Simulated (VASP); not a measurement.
# AgBr (Fm-3m) in VASP: further runs

AgBr is run at these levels: r2SCAN; tasks: relaxation of cell and atoms.

All numbers are computed with VASP 6.6.1; they aren't measurements. Logs are shortened: lines on timing, memory, paths and dates and some standing lists are left out, and cuts for length are marked.

**1. The cell of the first run**

Symmetry: Fm-3m, No. 225, cubic system. The conventional cell has a = 5.785 Å, b = 5.785 Å, c = 5.785 Å, α = 90.00°, β = 90.00°, γ = 90.00°. Within 3.8 Å of Ag (site symmetry m-3m) lie 6 Br at 2.89 Å. Within 3.8 Å of Br (site symmetry m-3m) lie 6 Ag at 2.89 Å.

**2. Relaxation of cell and atoms, r2SCAN, target pressure 7 GPa, at which the enthalpy is minimised**

Input file POSCAR:

```
AgBr
1.0
    2.8925452821      2.8925452821      0.0000000000
   -2.8925452821      2.8925452821      0.0000000000
    0.0000000000      2.8925452821      2.8925452821
Ag Br
1 1
Direct
    0.0000000000      0.0000000000      0.0000000000
    0.5000000000      0.5000000000      0.0000000000
```

Input file INCAR.step1:

```
ALGO = Normal
EDIFF = 1E-5
EDIFFG = -0.005
ENCUT = 550
GGA = PE
GGA_COMPAT = False
IBRION = 2
ISIF = 3
ISMEAR = 0
LASPH = True
LCHARG = False
LREAL = False
LWAVE = True
NELM = 120
NELMIN = 4
NSW = 100
PREC = Accurate
SIGMA = 0.01
```

Input file INCAR.step2:

```
ALGO = Normal
EDIFF = 1E-7
EDIFFG = -0.002
ENCUT = 550
GGA_COMPAT = False
IBRION = 2
ISIF = 3
ISMEAR = 0
ISTART = 1
LASPH = True
LCHARG = False
LMIXTAU = True
LREAL = False
LWAVE = False
METAGGA = R2SCAN
NELM = 120
NELMIN = 4
NSW = 100
PREC = Accurate
PSTRESS = 70.0
SIGMA = 0.01
```

Input file KPOINTS:

```
k-points
0
Gamma
  8 8 8
```

Potentials or basis: VASP PAW PBE potentials, release 64 (Ag, Br).

Started as:

```bash
cat potpaw_PBE.64/Ag/POTCAR potpaw_PBE.64/Br/POTCAR > POTCAR
cp INCAR.step1 INCAR
mpirun -np 1 vasp_std > vasp.out
cp INCAR.step2 INCAR
mpirun -np 1 vasp_std > vasp.out
```

OUTCAR:

```text
EDIFF = 1E-7
   EDIFFG = -0.002
   ENCUT = 550
   IBRION = 2
   ISIF = 3
   ISMEAR = 0
   ISTART = 1
   LASPH = True
   LREAL = False
   METAGGA = R2SCAN
   NELM = 120
   NELMIN = 4
   NSW = 100
   PREC = Accurate
   PSTRESS = 70.0

 ion  position               nearest neighbor table
   1  0.000  0.000  0.000-   2 2.89   2 2.89   2 2.89   2 2.89   2 2.89   2 2.89
   2  0.500  0.500  0.000-   1 2.89   1 2.89   1 2.89   1 2.89   1 2.89   1 2.89

  LATTYP: Found a face centered cubic cell.
 ALAT       =     5.7850905642

  Lattice vectors:

 A1 = (   0.0000000000,   2.8925452821,   2.8925452821)
 A2 = (   2.8925452821,   0.0000000000,   2.8925452821)
 A3 = (   2.8925452821,   2.8925452821,   0.0000000000)

Analysis of symmetry for initial positions (statically):
=====================================================================
 Subroutine PRICEL returns:
 Original cell was already a primitive cell.

 Routine SETGRP: Setting up the symmetry group for a
 face centered cubic supercell.

 Subroutine GETGRP returns: Found 48 space group operations
 (whereof 48 operations were pure point group operations)
 out of a pool of 48 trial point group operations.

The static configuration has the point symmetry O_h .

Analysis of symmetry for dynamics (positions and initial velocities):
=====================================================================
 Subroutine PRICEL returns:
 Original cell was already a primitive cell.

 Routine SETGRP: Setting up the symmetry group for a
 face centered cubic supercell.

 Subroutine GETGRP returns: Found 48 space group operations
 (whereof 48 operations were pure point group operations)
 out of a pool of 48 trial point group operations.

The dynamic configuration has the point symmetry O_h .

 Subroutine INISYM returns: Found 48 space group operations
 (whereof 48 operations are pure point group operations),
 and found     1 'primitive' translations

----------------------------------------------------------------------------------------

                                     Primitive cell

  volume of cell :      48.4028

  direct lattice vectors                    reciprocal lattice vectors
     2.892545282  2.892545282  0.000000000     0.172858141  0.172858141 -0.172858141
    -2.892545282  2.892545282  0.000000000    -0.172858141  0.172858141 -0.172858141
     0.000000000  2.892545282  2.892545282     0.000000000  0.000000000  0.345716282

  length of vectors
     4.090676768  4.090676768  4.090676768     0.299399083  0.299399083  0.345716282

  position of ions in fractional coordinates (direct lattice)
     0.000000000  0.000000000  0.000000000
     0.500000000  0.500000000  0.000000000

  ion indices of the primitive-cell ions
   primitive index   ion index
                 1           1
                 2           2

----------------------------------------------------------------------------------------

 KPOINTS: k-points

Automatic generation of k-mesh.
 Grid dimensions read from file:
 generate k-points for:    8    8    8

 Generating k-lattice:

  Cartesian coordinates                     Fractional coordinates (reciprocal lattice)
     0.021607268  0.021607268 -0.021607268     0.125000000  0.000000000  0.000000000
    -0.021607268  0.021607268 -0.021607268     0.000000000  0.125000000  0.000000000
     0.000000000  0.000000000  0.043214535     0.000000000  0.000000000  0.125000000

  Length of vectors
     0.037424885  0.037424885  0.043214535

  Shift w.r.t. Gamma in fractional coordinates (k-lattice)
     0.000000000  0.000000000  0.000000000

 Subroutine IBZKPT returns following result:
 ===========================================

 Found     29 irreducible k-points:

 Following reciprocal coordinates:
            Coordinates               Weight
  0.000000  0.000000  0.000000      1.000000
  0.125000  0.000000  0.000000      8.000000
  0.250000  0.000000  0.000000      8.000000
  0.375000  0.000000  0.000000      8.000000
  0.500000  0.000000  0.000000      4.000000
  0.125000  0.125000  0.000000     12.000000
[... 16 lines left out ...]
  0.375000  0.250000  0.125000     48.000000
  0.500000  0.250000  0.125000     24.000000
 [... further k-points ...]
   k-points           NKPTS =     29   k-points in BZ     NKDIM =     29   number of bands    NBANDS=     13
   number of dos      NEDOS =    301   number of ions     NIONS =      2
   total plane-waves  NPLWV =  32768
   dimension x,y,z NGX =    32 NGY =   32 NGZ =   32
   dimension x,y,z NGXF=    64 NGYF=   64 NGZF=   64
   ions per type =               1   1
   NGX,Y,Z   is equivalent  to a cutoff of  13.00, 13.00, 13.00 a.u.
   NGXF,Y,Z  is equivalent  to a cutoff of  26.01, 26.01, 26.01 a.u.
 SYSTEM =  unknown system
   PREC   = accura    normal or accurate (medium, high low for compatibility)
   ISTART =      1    job   : 0-new  1-cont  2-samecut
   ICHARG =      0    charge: 1-file 2-atom 10-const
   ISPIN  =      1    spin polarized calculation?
   LNONCOLLINEAR =      F non collinear calculations
   LSORBIT =      F    spin-orbit coupling
   LASPH  =      T    aspherical Exc in radial PAW
   ENCUT  =  550.0 eV  40.42 Ry    6.36 a.u.   7.82  7.82  7.82*2*pi/ulx,y,z
   NELM   =    120;   NELMIN=  4; NELMDL=  0     # of ELM steps
   EDIFF  = 0.1E-06   stopping-criterion for ELM
   LREAL  =      F    real-space projection
   EDIFFG = -.2E-02   stopping-criterion for IOM
   NSW    =    100    number of steps for IOM
   IBRION =      2    ionic relax: 0-MD 1-quasi-New 2-CG
   NFREE  =      1    steps in history (QN), initial steepest desc. (CG)
   ISIF   =      3    stress and relaxation
   ISYM   =      2    0-nonsym 1-usesym 2-fastsym
   POTIM  = 0.5000    time-step for ionic-motion
   TEBEG  =    0.0;   TEEND  =   0.0 temperature during run
   PSTRESS=   70.0 pullay stress
   NELECT =      18.0000    total number of electrons
   NUPDOWN=      -1.0000    fix difference up-down
   EMIN   =  10.00;   EMAX   =-10.00  energy-range for DOS
   EFERMI =   0.00;   METHOD = LEGACY
   ISMEAR =     0;   SIGMA  =   0.01  broadening in eV -4-tet -1-fermi 0-gaus
   EFERMI_NEDOS =   21; number of points for ismear=-14 and -15
   IALGO  =     38    algorithm
   IMIX   =      4    mixing-type and parameters
     AMIX     =   0.40;   BMIX     =  1.00
     AMIX_MAG =   1.60;   BMIX_MAG =  1.00
  volume/ion in A,a.u.               =      24.20       163.32
  Fermi-wavevector in a.u.,A,eV,Ry     =   1.177268  2.224715 18.857144  1.385961
  Thomas-Fermi vector in A             =   2.313618
   LORBIT       =      0    0 simple, 1 ext, 2 COOP (PROOUT), +10 PAW based schemes
   METAGGA = R2SCAN    functional components
   LHFCALC =     F    Hartree Fock is set to
   AEXX    =    0.0000 exact exchange contribution
   IVDW    =     0    specifies the selected vdW correction
   LEPSILON=     F    determine dielectric tensor
   LRPA    =     F    only Hartree local field effects (RPA)
 conjugate gradient relaxation of ions
 non-spin polarized calculation
 Gauss-broadening in eV      SIGMA  =   0.01
  energy-cutoff  :      550.00
  volume of cell :       48.40
 maximum number of plane-waves:      1428
   NGX = 15   NGY = 15   NGZ = 15

--------------------------------------- Ionic step        1  -------------------------------------------

 number of electron      17.9999999 magnetization

 Free energy of the ion-electron system (eV)
  ---------------------------------------------------
  ext. energy  EPLUGINS =         0.00000000
  ---------------------------------------------------
  free energy    TOTEN  =       -35.51435484 eV

  energy without entropy =      -35.51435484  energy(sigma->0) =      -35.51435484

 E-fermi :   3.1116     XC(G=0): -10.2448

 val. band max:        3.0339763454   @ k =   0.5000   0.0000   0.0000
 cond. band min:       4.2798200444   @ k =   0.0000   0.0000   0.0000
 fundamental gap:      1.2458436990
 Fermi energy:         3.1116410142

 k-point     1 :       0.0000    0.0000    0.0000
  band No.  band energies     occupation
      1     -12.4200      2.00000
      2       0.3535      2.00000
      3       0.3535      2.00000
      4       0.3535      2.00000
      5       0.3610      2.00000
      6       0.3610      2.00000
      7       1.0904      2.00000
      8       1.0904      2.00000
      9       1.0904      2.00000
     10       4.2798      0.00000
     11      13.4563      0.00000
     12      13.4563      0.00000
     13      13.4563      0.00000

 k-point     2 :       0.1250    0.0000    0.0000
  band No.  band energies     occupation
      1     -12.3623      2.00000
      2      -0.0727      2.00000
      3      -0.0727      2.00000
      4      -0.0186      2.00000
      5       0.3941      2.00000
      6       0.3941      2.00000
      7       0.8359      2.00000
      8       1.5882      2.00000
      9       1.5882      2.00000
     10       5.0634      0.00000
     11      12.1296      0.00000
[... 421 lines left out ...]
  FREE ENERGIE OF THE ION-ELECTRON SYSTEM (eV)
  ---------------------------------------------------
  free  energy   TOTEN  =       -35.3117622363 eV

  energy  without entropy=      -35.3117622363  energy(sigma->0) =      -35.31176224

  enthalpy is  TOTEN    =       -33.5067951845 eV   P V=        1.8049670517

--------------------------------------- Ionic step        3  -------------------------------------------

 number of electron      17.9999999 magnetization

 Free energy of the ion-electron system (eV)
  ---------------------------------------------------
  ext. energy  EPLUGINS =         0.00000000
  ---------------------------------------------------
  free energy    TOTEN  =       -35.41384740 eV

  energy without entropy =      -35.41384740  energy(sigma->0) =      -35.41384740

 E-fermi :   4.5956     XC(G=0): -10.8743

 val. band max:        4.5198726197   @ k =   0.5000   0.0000   0.0000
 cond. band min:       5.7933009457   @ k =   0.0000   0.0000   0.0000
 fundamental gap:      1.2734283260
 Fermi energy:         4.5956474962

 k-point     1 :       0.0000    0.0000    0.0000
  band No.  band energies     occupation
      1     -11.7496      2.00000
      2       1.2976      2.00000
      3       1.2976      2.00000
      4       1.2976      2.00000
      5       1.3033      2.00000
      6       1.3033      2.00000
      7       2.1241      2.00000
      8       2.1241      2.00000
      9       2.1241      2.00000
     10       5.7933      0.00000
     11      14.9088      0.00000
     12      14.9088      0.00000
     13      14.9088      0.00000

 k-point     2 :       0.1250    0.0000    0.0000
  band No.  band energies     occupation
      1     -11.6706      2.00000
      2       0.7785      2.00000
      3       0.7785      2.00000
      4       0.8298      2.00000
      5       1.3510      2.00000
      6       1.3510      2.00000
      7       1.8758      2.00000
      8       2.7348      2.00000
      9       2.7348      2.00000
     10       6.6573      0.00000
     11      13.5073      0.00000
[... 376 lines left out ...]
 POSITION                                       TOTAL-FORCE (eV/Angst)
 -----------------------------------------------------------------------------------
     -0.00000      2.78405      2.78405         0.000000      0.000000      0.000000
     -0.00000      2.78405      0.00000        -0.000000     -0.000000      0.000000
 -----------------------------------------------------------------------------------
    total drift:                                0.000000     -0.000000     -0.000000

  FREE ENERGIE OF THE ION-ELECTRON SYSTEM (eV)
  ---------------------------------------------------
  free  energy   TOTEN  =       -35.4138473989 eV

  energy  without entropy=      -35.4138473989  energy(sigma->0) =      -35.41384740

  enthalpy is  TOTEN    =       -33.5282457144 eV   P V=        1.8856016846

 reached required accuracy - stopping structural energy minimisation
```

It took 4.2 min on 1 thread of Intel Xeon Platinum 8375C at 2.90GHz (Ice Lake), shared host; peak memory 0.21 GiB.

Results:

* Free energy: -35.4138 eV
* Relaxed volume: 21.58 Å³/atom
* Relaxed cell: a = 3.937 Å, b = 3.937 Å, c = 3.937 Å, α = 60.00°, β = 60.00°, γ = 90.00°
* Space group after relaxing (to 0.1 Å): Fm-3m (No. 225)
* Energy change on relaxing (the run minimises the enthalpy): +50.3 meV/atom
* Ionic steps: 3
* Pressure after relaxing: 7.0 GPa
* Band gap on the k mesh: 1.27 eV (least direct gap 3.67 eV)

Step by step:
| step | energy change (eV) | largest force (eV/Å) | pressure (GPa) | volume (Å³) |
| --- | --- | --- | --- | --- |
| 1 | 0.0000 | 0.0000 | -0.06 | 48.40 |
| 2 | 0.2026 | 0.0000 | 10.88 | 41.31 |
| 3 | 0.1005 | 0.0000 | 7.01 | 43.16 |

Final structure:
```yaml
crystal:
  lattice:
    - [2.78405, 2.78405, 0.00000]
    - [-2.78405, 2.78405, 0.00000]
    - [0.00000, 2.78405, 2.78405]
  atoms:
    - { symbol: Ag, position: [0.00000, 0.00000, 0.00000] }
    - { symbol: Br, position: [0.50000, 0.50000, 0.00000] }
```

Levels at points of the mesh, in eV from the valence-band top:
| k point | band 6 | band 7 | band 8 | band 9 | band 10 | band 11 | band 12 | band 13 |
| --- | --- | --- | --- | --- | --- | --- | --- | --- |
| (0.00, 0.00, 0.00) | -3.22 | -2.40 | -2.40 | -2.40 | 1.27 | 10.39 | 10.39 | 10.39 |
| (0.50, 0.00, 0.00) | -2.84 | -2.44 | 0.00 | 0.00 | 3.97 | 7.16 | 7.16 | 7.83 |
| (0.50, 0.50, 0.00) | -3.02 | -2.72 | -2.72 | -2.51 | 1.92 | 7.26 | 10.14 | 12.38 |

Caveat: the cell is relaxed towards a set pressure, so the run minimises the enthalpy, not the energy; the PAW data sets were made with another functional, which shifts forces and pressure a little. A k mesh can miss the band edges.

(Part 1 of 2 ends here.)
